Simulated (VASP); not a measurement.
A run of VASP 6.6.1 is set up as follows.

The input INCAR:

```
SYSTEM = BN
PREC = Accurate
ENCUT = 600
EDIFF = 1E-6
ISMEAR = 0
SIGMA = 0.02
LREAL = .False.
LASPH = .True.
NELM = 120
ALGO = Normal
ISIF = 2
LWAVE = .False.
LCHARG = .False.
GGA = PE
IVDW = 12
NBANDS = 16
GGA_COMPAT = .False.
```

Contents of KPOINTS:

```
Automatic mesh
0
Gamma
  12 12 6
  0 0 0
```

File POSCAR:

```
BN
1.0
    2.5416599532      0.0000000000      0.0000000000
   -1.2708299766      2.2011420873      0.0000000000
    0.0000000000      0.0000000000      4.2035926336
B N
2 2
Direct
    0.6666666667      0.3333333333      0.9997602900
    0.3333333333      0.6666666667      0.4997602900
    0.6666666667      0.3333333333      0.6252397100
    0.3333333333      0.6666666667      0.1252397100
```

Potentials or basis: VASP PAW PBE potentials, release 64 (B, N).

Launch:

```bash
$ cat potpaw_PBE.64/B/POTCAR potpaw_PBE.64/N/POTCAR > POTCAR
$ mpirun -np 1 vasp_std > vasp.out
```

(1) Predict the band gap on the k mesh.

(2) What does it give for the dispersion energy per atom?

(3) Predict the pressure.

Results:

(1) 5.18 eV (least direct gap 8.31 eV).

(2) -0.210 eV.

(3) 0.0 GPa.

Cost: the PBE+D3(BJ) single point behind this (4 atoms in its input) took 29 s of wall time on one MPI rank of Intel Xeon (Emerald Rapids). The host was shared with other jobs, which can slow a run.
